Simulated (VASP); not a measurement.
# NbRu (Pm-3m) in VASP: vibrations by perturbation theory with LDA

Aim: the vibrations by perturbation theory of NbRu with LDA.

Program: VASP 6.6.1. These are calculated values, not measurements. Logs are shortened: lines on timing, memory, paths and dates and some standing lists are left out, and cuts for length are marked.

## (1) The cell of the first run

Symmetry: Pm-3m, No. 221, cubic system. The conventional cell has a = 3.122 Å, b = 3.122 Å, c = 3.122 Å, α = 90.00°, β = 90.00°, γ = 90.00°. Within 3.6 Å of Nb (site symmetry m-3m) lie 8 Ru at 2.70 Å and 6 Nb at 3.12 Å. Ru (site symmetry m-3m) has 8 Nb at 2.70 Å and 6 Ru at 3.12 Å within 3.6 Å.

## (2) Vibrations by perturbation theory, LDA

Input file INCAR:

```
SYSTEM = NbRu
PREC = Accurate
ENCUT = 520
EDIFF = 1E-8
ISMEAR = -1
SIGMA = 0.15
LREAL = .False.
LASPH = .True.
NELM = 100
ALGO = Normal
ISIF = 2
LWAVE = .False.
LCHARG = .False.
NBANDS = 20
IBRION = 8
NSW = 1
```

Input file KPOINTS:

```
regular mesh
0
Gamma
  14 14 14
  0 0 0
```

Input file POSCAR:

```
NbRu
1.0
    3.1221951544      0.0000000000      0.0000000000
    0.0000000000      3.1221951544      0.0000000000
    0.0000000000      0.0000000000      3.1221951544
Nb Ru
1 1
Direct
    0.0000000000      0.0000000000      0.0000000000
    0.5000000000      0.5000000000      0.5000000000
```

Potentials or basis: VASP PAW LDA potentials, release 64 (Nb_sv, Ru_pv).

The run is started by

```
$ cat potpaw_LDA.64/Nb_sv/POTCAR potpaw_LDA.64/Ru_pv/POTCAR > POTCAR
$ mpirun -np 1 vasp_std > vasp.out
```

OUTCAR:

```text
SYSTEM = NbRu
   PREC = Accurate
   ENCUT = 520
   EDIFF = 1E-8
   ISMEAR = -1
   LREAL = .False.
   LASPH = .True.
   NELM = 100
   ISIF = 2
   IBRION = 8
   NSW = 1

 ion  position               nearest neighbor table
   1  0.000  0.000  0.000-   2 2.70   2 2.70   2 2.70   2 2.70   2 2.70   2 2.70   2 2.70   2 2.70

   2  0.500  0.500  0.500-   1 2.70   1 2.70   1 2.70   1 2.70   1 2.70   1 2.70   1 2.70   1 2.70

  LATTYP: Found a simple cubic cell.
 ALAT       =     3.1221951544

  Lattice vectors:

 A1 = (   3.1221951544,   0.0000000000,   0.0000000000)
 A2 = (   0.0000000000,   3.1221951544,   0.0000000000)
 A3 = (   0.0000000000,   0.0000000000,   3.1221951544)

Analysis of symmetry for initial positions (statically):
=====================================================================
 Subroutine PRICEL returns:
 Original cell was already a primitive cell.

 Routine SETGRP: Setting up the symmetry group for a
 simple cubic supercell.

 Subroutine GETGRP returns: Found 48 space group operations
 (whereof 48 operations were pure point group operations)
 out of a pool of 48 trial point group operations.

The static configuration has the point symmetry O_h .

Analysis of symmetry for dynamics (positions and initial velocities):
=====================================================================
 Subroutine PRICEL returns:
 Original cell was already a primitive cell.

 Routine SETGRP: Setting up the symmetry group for a
 simple cubic supercell.

 Subroutine GETGRP returns: Found 48 space group operations
 (whereof 48 operations were pure point group operations)
 out of a pool of 48 trial point group operations.

The dynamic configuration has the point symmetry O_h .

 Subroutine INISYM returns: Found 48 space group operations
 (whereof 48 operations are pure point group operations),
 and found     1 'primitive' translations

----------------------------------------------------------------------------------------

                                     Primitive cell

  volume of cell :      30.4355

  direct lattice vectors                    reciprocal lattice vectors
     3.122195154  0.000000000  0.000000000     0.320287474  0.000000000  0.000000000
     0.000000000  3.122195154  0.000000000     0.000000000  0.320287474  0.000000000
     0.000000000  0.000000000  3.122195154     0.000000000  0.000000000  0.320287474

  length of vectors
     3.122195154  3.122195154  3.122195154     0.320287474  0.320287474  0.320287474

  position of ions in fractional coordinates (direct lattice)
     0.000000000  0.000000000  0.000000000
     0.500000000  0.500000000  0.500000000

  ion indices of the primitive-cell ions
   primitive index   ion index
                 1           1
                 2           2

----------------------------------------------------------------------------------------

 KPOINTS: regular mesh

Automatic generation of k-mesh.
 Grid dimensions read from file:
 generate k-points for:   14   14   14

 Generating k-lattice:

  Cartesian coordinates                     Fractional coordinates (reciprocal lattice)
     0.022877677  0.000000000  0.000000000     0.071428571  0.000000000  0.000000000
     0.000000000  0.022877677  0.000000000     0.000000000  0.071428571  0.000000000
     0.000000000  0.000000000  0.022877677     0.000000000  0.000000000  0.071428571

[... 74 lines left out ...]
   IMIX   =      4    mixing-type and parameters
     AMIX     =   0.40;   BMIX     =  1.00
     AMIX_MAG =   1.60;   BMIX_MAG =  1.00
  volume/ion in A,a.u.               =      15.22       102.69
  Fermi-wavevector in a.u.,A,eV,Ry     =   1.573027  2.972589 33.666424  2.474412
  Thomas-Fermi vector in A             =   2.674373
   LORBIT       =      0    0 simple, 1 ext, 2 COOP (PROOUT), +10 PAW based schemes
   GGA     = CA    functional components
   LHFCALC =     F    Hartree Fock is set to
   AEXX    =    0.0000 exact exchange contribution
   IVDW    =     0    specifies the selected vdW correction
   LEPSILON=     F    determine dielectric tensor
   LRPA    =     F    only Hartree local field effects (RPA)
 non-spin polarized calculation
  energy-cutoff  :      520.00
  volume of cell :       30.44
 maximum number of plane-waves:       840
 NGX is ok and might be reduce to    24

--------------------------------------- Ionic step        1  -------------------------------------------

 number of electron      26.9999997 magnetization

 Free energy of the ion-electron system (eV)
  ---------------------------------------------------
  ext. energy  EPLUGINS =         0.00000000
  ---------------------------------------------------
  free energy    TOTEN  =       -22.33104245 eV

  energy without entropy =      -22.14130981  energy(sigma->0) =      -22.23617613

 E-fermi :  13.0648     XC(G=0): -13.6573

 val. band max:       13.0601500775   @ k =   0.5000   0.2857   0.0714
 cond. band min:      13.0657146943   @ k =   0.4286   0.2857   0.0714
 fundamental gap:      0.0055646169
 Fermi energy:        13.0648334645

 k-point     1 :       0.0000    0.0000    0.0000
  band No.  band energies     occupation
      1     -42.0951      2.00000
      2     -29.8467      2.00000
      3     -29.8467      2.00000
      4     -29.8467      2.00000
      5     -18.1103      2.00000
      6     -18.1103      2.00000
[... 541 lines left out ...]
     19      18.7678      0.00000
     20      23.0986      0.00000

 [... further k-points ...]

------------------------ aborting loop because EDIFF is reached ----------------------------------------

  FORCE on cell =-STRESS in cart. coord.  units (eV):
  Direction    XX          YY          ZZ          XY          YZ          ZX
  --------------------------------------------------------------------------------------
  -------------------------------------------------------------------------------------
  Total        0.0550464      0.0550464      0.0550464      0.0000000     -0.0000000      0.0000000
  in kB        2.8977399      2.8977399      2.8977399      0.0000000     -0.0000000      0.0000000
  external PRESSURE =       2.8977399 kB  Pullay stress =       0.0000000 kB

 VOLUME and BASIS-vectors are now :
 -----------------------------------------------------------------------------
  energy-cutoff  :      520.00
  volume of cell :       30.44
      direct lattice vectors                 reciprocal lattice vectors
     3.122195154  0.000000000  0.000000000     0.320287474  0.000000000  0.000000000
     0.000000000  3.122195154  0.000000000     0.000000000  0.320287474  0.000000000
     0.000000000  0.000000000  3.122195154     0.000000000  0.000000000  0.320287474

 POSITION                                       TOTAL-FORCE (eV/Angst)
 -----------------------------------------------------------------------------------
      0.00000      0.00000      0.00000         0.000000      0.000000      0.000000
      1.56110      1.56110      1.56110         0.000000      0.000000      0.000000
 -----------------------------------------------------------------------------------
    total drift:                                0.000000      0.000000     -0.000000

  FREE ENERGIE OF THE ION-ELECTRON SYSTEM (eV)
  ---------------------------------------------------
  free  energy   TOTEN  =       -22.3310424468 eV

  energy  without entropy=      -22.1413098053  energy(sigma->0) =      -22.23617613

[... ionic steps 2 to 3 ...]

--------------------------------------- Ionic step        4  -------------------------------------------

------------------------ aborting loop because EDIFF is reached ----------------------------------------

[... ionic steps 5 to 6 ...]

--------------------------------------- Ionic step        7  -------------------------------------------

 Free energy of the ion-electron system (eV)
  ---------------------------------------------------
  ---------------------------------------------------
  free energy    TOTEN  =        -0.65299863 eV

  energy without entropy =       -0.65299864

------------------------ aborting loop because EDIFF is reached ----------------------------------------

 INTERNAL STRAIN TENSOR  FOR ION    2  DIRECTION 1   (eV/Angst):
 -----------------------------------------------------------------------------
     0.09778  0.00000  0.00000
     0.00000 -0.05312 -0.00000
     0.00000 -0.00000 -0.05312

 INTERNAL STRAIN TENSOR FOR ION    2 for displacements in x,y,z  (eV/Angst):
          X           Y           Z          XY          YZ          ZX
  --------------------------------------------------------------------------------
  x     0.00000     0.00000     0.00000     0.00000     0.00000     0.00000
  y     0.00000     0.00000     0.00000     0.00000     0.00000     0.00000
  z     0.00000     0.00000     0.00000     0.00000     0.00000     0.00000

 SECOND DERIVATIVES (NOT SYMMETRIZED)
 ------------------------------------
               1X          1Y          1Z          2X          2Y          2Z
  1X    -3.638224   -0.000000   -0.000000    3.638224    0.000000    0.000000
  1Y    -0.000000   -3.638224   -0.000000    0.000000    3.638224    0.000000
  1Z    -0.000000   -0.000000   -3.638224    0.000000    0.000000    3.638224
  2X     3.748515   -0.000000    0.000000   -3.748515    0.000000   -0.000000
  2Y     0.000000    3.748515    0.000000   -0.000000   -3.748515   -0.000000
  2Z     0.000000    0.000000    3.748515   -0.000000   -0.000000   -3.748515

 Eigenvectors and eigenvalues of the dynamical matrix
 ----------------------------------------------------

   1 f  =    4.316919 THz    27.124001 2PiTHz  143.996913 cm-1    17.853334 meV
             X         Y         Z           dx          dy          dz
      0.000000  0.000000  0.000000     0.000000    0.716641   -0.000000
      1.561098  1.561098  1.561098     0.000000   -0.697442    0.000000
[... 21 lines left out ...]
   6 f/i=    0.032218 THz     0.202429 2PiTHz    1.074663 cm-1     0.133241 meV
             X         Y         Z           dx          dy          dz
      0.000000  0.000000  0.000000    -0.000000   -0.000000   -0.697442
      1.561098  1.561098  1.561098     0.000000    0.000000   -0.716641

--------------------------------------------------------------------------------------------------------

 ELASTIC MODULI CONTR FROM IONIC RELAXATION (kBar)
 Direction    XX          YY          ZZ          XY          YZ          ZX
 --------------------------------------------------------------------------------
 XX           0.0000      0.0000      0.0000      0.0000      0.0000      0.0000
 YY           0.0000      0.0000      0.0000      0.0000      0.0000      0.0000
 ZZ           0.0000      0.0000      0.0000      0.0000      0.0000      0.0000
 XY           0.0000      0.0000      0.0000      0.0000      0.0000      0.0000
 YZ           0.0000      0.0000      0.0000      0.0000      0.0000      0.0000
 ZX           0.0000      0.0000      0.0000      0.0000      0.0000      0.0000
 --------------------------------------------------------------------------------
```

Wall time 5.1 min (1 thread of Intel Xeon 6975P-C (Granite Rapids), shared host); peak memory 0.43 GiB.

Results:

```yaml
Highest_phonon_frequency_at_Γ: 144 cm⁻¹
```

Phonon frequencies in cm⁻¹ (negative: imaginary):
| q point | frequencies |
| --- | --- |
| (0.000, 0.000, 0.000) | -1 -1 -1 144 144 144 |
